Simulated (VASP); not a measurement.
# NaCl: single point with PBEsol

Crystal: NaCl.

```
Na Cl
1.0
     3.96071    0.00000    0.00000
     0.00000    3.96071    0.00000
     0.00000    0.00000    5.60130
Na Cl
2 2
Direct
  0.00000 0.00000 0.00000
  0.50000 0.50000 0.50000
  0.50000 0.50000 0.00000
  0.00000 0.00000 0.50000
```

```
Program                : VASP 6.6.1
Task                   : single point
Functional             : PBEsol
Potentials or basis    : VASP PAW PBE potentials, release 64 (Na_pv, Cl)
Cutoff                 : 500 eV
k mesh                 : 6 × 6 × 4
Occupations            : gaussian, width 0.02 eV
Spin                   : no spin polarisation
Dipole correction      : no
Further INCAR settings : ALGO = Normal; EDIFF = 1e-06; NBANDS = 22
```

```yaml
Pressure: 0.0 GPa
Band_gap_on_the_k_mesh: 5.01 eV
```

Levels at points of the mesh, in eV from the valence-band top:
| k point | band 10 | band 11 | band 12 | band 13 | band 14 | band 15 | band 16 | band 17 | band 18 | band 19 |
| --- | --- | --- | --- | --- | --- | --- | --- | --- | --- | --- |
| (0.00, 0.00, 0.00) | -0.63 | -0.63 | 0.00 | 0.00 | 0.00 | 5.01 | 7.49 | 7.87 | 11.02 | 11.02 |
| (0.50, 0.00, 0.00) | -1.54 | -0.84 | -0.84 | -0.28 | -0.28 | 8.13 | 8.13 | 9.57 | 9.57 | 9.96 |
| (0.50, 0.50, 0.00) | -1.76 | -0.63 | -0.63 | -0.63 | -0.63 | 7.49 | 7.49 | 7.87 | 7.87 | 11.27 |
| (0.00, 0.00, 0.50) | -1.13 | -0.34 | -0.34 | -0.34 | -0.34 | 7.04 | 7.04 | 8.94 | 8.94 | 10.81 |
| (0.50, 0.00, 0.50) | -2.04 | -0.28 | -0.28 | -0.28 | -0.28 | 7.11 | 7.11 | 10.66 | 10.66 | 10.91 |
| (0.50, 0.50, 0.50) | -1.26 | -1.26 | -1.26 | -0.80 | -0.80 | 8.83 | 8.83 | 9.58 | 9.58 | 9.58 |

Run time: 44 s on 1 thread of Intel Xeon 8481C (shared host), peak memory 0.2 GiB.

Caveat: the PAW data sets were made with another functional, which shifts forces and pressure a little.
